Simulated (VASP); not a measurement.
Here is a VASP 6.6.1 calculation.

File INCAR:

```
PREC     = Accurate       # precision mode
ENCUT    = 500            # plane-wave cutoff, eV
EDIFF    = 1E-6           # SCF threshold, eV
ISMEAR   = -1             # smearing method
SIGMA    = 0.05           # smearing width, eV
LREAL    = F              # projectors in reciprocal space
LASPH    = T              # aspherical terms in the spheres
NELM     = 120            # most SCF steps
ALGO     = Normal         # electronic algorithm
ISIF     = 2              # what is computed and relaxed
LWAVE    = F              # write WAVECAR
LCHARG   = F              # write CHGCAR
GGA      = PE             # functional
NBANDS   = 16             # bands
GGA_COMPAT= F
```

Contents of KPOINTS:

```
regular mesh
0
Gamma
  6 6 7
```

The input POSCAR:

```
AlSn
1.0
    4.1981056157      0.0419810562      0.0000000000
   -2.0626961467      3.6146755828      0.0000000000
    0.0000000000      0.0000000000      3.3068470000
Sn Al
1 1
Direct
    0.3333333333      0.6666666667      0.5000000000
    0.0000000000      0.0000000000      0.0000000000
```

Potentials or basis: VASP PAW PBE potentials, release 64 (Sn_d, Al).

Command:

```sh
$ cat potpaw_PBE.64/Sn_d/POTCAR potpaw_PBE.64/Al/POTCAR > POTCAR
$ mpirun -np 1 vasp_std > vasp.out
```

**Question.** Estimate the band gap on the k mesh.

**Answer.** Zero (an odd number of electrons rules out a gap without spin polarisation).

**Question.** Estimate the pressure.

**Answer.** -0.3 GPa.

**Question.** What does it give for the largest force?

**Answer.** 0.084 eV/Å.

Stress tensor (GPa, compression positive):
```
 1.25 -0.75  0.00
-0.75  1.25  0.00
 0.00  0.00 -3.27
```

Caveat: spin-orbit coupling is left out, which moves the levels of the heavy elements.

Time and hardware: the PBE single point behind this (2 atoms in its input) needed 34 s (wall time) on one MPI rank of Intel Xeon 8481C. The host was shared with other jobs.
